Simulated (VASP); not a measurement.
Runs of VASP 6.6.1 on La2O3. The structure is that of space group P-3m1 (No. 164), or close to it. The cells are those of the table. 

```tsv
cell	gap on the mesh (eV)	pressure (GPa)	largest force (eV/Å)
a = 3.860, b = 3.860, c = 6.001 Å, angles 90.0, 90.0, 120.0°, 5 atoms	3.87	9.9	0.44
a = 3.896, b = 3.896, c = 6.057 Å, angles 90.0, 90.0, 120.0°, 5 atoms	3.87	5.4	0.21
a = 4.033, b = 4.033, c = 6.271 Å, angles 90.0, 90.0, 120.0°, 5 atoms	(a)	-7.4	0.52
a = 3.965, b = 3.965, c = 6.166 Å, angles 90.0, 90.0, 120.0°, 5 atoms	3.82	(b)	0.19
```

Alike in all rows: task single point; level PBE; potentials or basis VASP PAW PBE potentials, release 64 (La, O); no spin polarisation; k mesh 6 × 6 × 4; cutoff (eV) 600; smearing fermi-dirac 0.02 eV.

**Question.** Fill in the values left out.

**Answer.** (a) 3.73; (b) -1.9.

Caveats: spin-orbit coupling is left out, which moves the levels of the heavy elements; the cell stands under pressure (at least some runs); the cell stands under tension (at least some runs).

A k mesh can miss the band edges, and the runs leave out spin-orbit coupling on La.

Run times: 4 timed runs behind this (PBE single point; inputs of 5 atoms) needed 58 to 96 s of wall time each, on one MPI rank of Intel Xeon 8481C. Launch command: `mpirun -np 1 vasp_std > vasp.out`. The hosts were shared with other jobs, which can slow a run.
